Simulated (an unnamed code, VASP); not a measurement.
## Se: VASP beside the unnamed code

```
Se
1.0
    -2.69169    2.69169    1.55444
     2.69169   -2.69169    1.55444
     2.69169    2.69169   -1.55444
Se
2
Cartesian
  0.0000 0.0000 0.0000
  0.0000 2.6917 0.7772
```

Alike in both runs: functional r2SCAN; k mesh 6 × 6 × 6; occupations gaussian, width 0.1 eV; no spin polarisation.

The unnamed code relaxed the structure, and its values are those at the end. VASP's run is a single point on that final structure, the one shown.

```csv
,VASP,unnamed code
version,VASP 6.6.1,unnamed code
potentials or method,"VASP PAW PBE potentials, release 64 (Se)","scalar-relativistic, plane waves, PAW"
plane-wave cutoff (eV),520,500
valence electrons in the cell,12,32
```

|  | VASP | unnamed code | unnamed code less VASP |
| --- | --- | --- | --- |
| gap on the k mesh at the Fermi level (eV) | none | none | - |
| pressure (GPa) | -0.1 | 0.0 | +0.08 |

VASP's potentials were made for PBE, not for r2SCAN. A gap of «none» marks a metal or a gap that the smearing closes. With one functional, cell and mesh, what is left measures potentials, basis and numerics. VASP's potentials hold 12 valence electrons a cell and the unnamed code's 32, so a difference there can come from the potentials and not from the codes.

The k mesh is coarse, so the values compare programs but aren't converged.
